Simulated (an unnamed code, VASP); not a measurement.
**Ag: VASP beside the unnamed code**

```
Ag
1.0
     2.88423    0.00000    0.00000
    -1.44212    2.49782    0.00000
     0.00000    0.00000    9.99318
Ag
4
Cartesian
  -0.0001 1.6653 2.4983
  1.4420 0.8325 7.4949
  0.0000 0.0000 0.0000
  0.0000 0.0000 4.9966
```

Alike in both runs: task single point; functional PBE; k mesh 7 × 7 × 2; occupations fermi-dirac, width 0.1042 eV; no spin polarisation.

|  | VASP | unnamed code |
| --- | --- | --- |
| version | VASP 6.6.1 | unnamed code |
| potentials or method | VASP PAW PBE potentials, release 64 (Ag) | PAW plane waves |
| plane-wave cutoff (eV) | 500 | 420 |
| valence electrons in the cell | 44 | 76 |

```tsv
	VASP	unnamed code	unnamed code less VASP
gap on the k mesh at the Fermi level (eV)	none	none	-
pressure (GPa)	-0.3	-0.3	+0.07
traceless stress, the component that is largest in VASP (GPa)	-3.77	-3.81	-0.037
```

A gap of «none» marks a metal or a gap that the smearing closes. With one functional, cell and mesh, what is left measures potentials, basis and numerics. VASP's potentials hold 44 valence electrons a cell and the unnamed code's 76, so a difference there can come from the potentials and not from the codes. The unnamed code's warnings: structure snapped to symmetry.
